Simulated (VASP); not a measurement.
A run of VASP 6.6.1 is set up as follows.

File INCAR:

```
ALGO = Normal ; EDIFF = 1E-6
ENCUT = 750 ; GGA = PE
GGA_COMPAT = F ; ISIF = 2
ISMEAR = 0 ; LASPH = T
LCHARG = F ; LREAL = F
LWAVE = F ; NBANDS = 18
NELM = 120 ; PREC = Accurate
SIGMA = 0.1
```

KPOINTS

```
k-points
0
Gamma
  6 6 4
```

File POSCAR:

```
LiGeN
1.0
    2.6108373629     -1.5053190323      0.0000000000
    2.6108373629      1.5053190323      0.0000000000
   -0.0536409086      0.0000000000      4.7321757924
Li Ge N
1 1 1
Direct
    0.0770999810      0.0770999810      0.9891316034
    0.4152211871      0.4152211871      0.4687052934
    0.7467472397      0.7467472397      0.2561631032
```

Potentials or basis: VASP PAW PBE potentials, release 64 (Li_sv, Ge_d, N).

Command:

```bash
$ cat potpaw_PBE.64/Li_sv/POTCAR potpaw_PBE.64/Ge_d/POTCAR potpaw_PBE.64/N/POTCAR > POTCAR
$ mpirun -np 1 vasp_std > vasp.out
```

(1) What does it give for the pressure?

(2) Estimate the largest force.

(3) What does it give for the band gap on the k mesh?

Answers

(1) -0.1 GPa.

(2) 0.015 eV/Å.

(3) 1.25 eV (least direct gap 2.07 eV).

Timing: the PBE single point behind this (3 atoms in its input) needed 43 s on one MPI rank of Intel Xeon 8481C. The host was shared, so the time is rough.
